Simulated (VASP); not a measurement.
KBr, 2 atoms in the cell. Symmetry: Fm-3m, No. 225, cubic system. The conventional cell has a = 6.600 Å, b = 6.600 Å, c = 6.600 Å, α = 90.00°, β = 90.00°, γ = 90.00°. K (site symmetry m-3m) has 6 Br at 3.30 Å within 4.3 Å. Within 4.3 Å of Br (site symmetry m-3m) lie 6 K at 3.30 Å. 

- Program: VASP 6.6.1
- Task: dielectric tensor
- Functional: PBEsol
- Potentials or basis: VASP PAW PBE potentials, release 64 (K_sv, Br)
- Cutoff: 400 eV
- k mesh: 5 × 5 × 5
- Occupations: gaussian, width 0.01 eV
- Spin: no spin polarisation
- Dipole correction: no
- Further INCAR settings: ALGO = Normal; EDIFF = 1e-08

Potentials or basis: VASP PAW PBE potentials, release 64 (K_sv, Br).

Run with:

```console
$ cat potpaw_PBE.64/K_sv/POTCAR potpaw_PBE.64/Br/POTCAR > POTCAR
$ mpirun -np 1 vasp_std > vasp.out
```

Hardware: 1 thread of Intel(R) Xeon(R) Platinum 8259CL CPU @ 2.50GHz (Skylake/Cascade Lake) (shared host).

Question: Estimate the wall time of this run.

Answer: It took 2.9 min on 1 thread of Intel(R) Xeon(R) Platinum 8259CL CPU @ 2.50GHz (Skylake/Cascade Lake), with other jobs on the host, peak memory 0.18 GiB. Counts: scf iterations 165, k points 10.
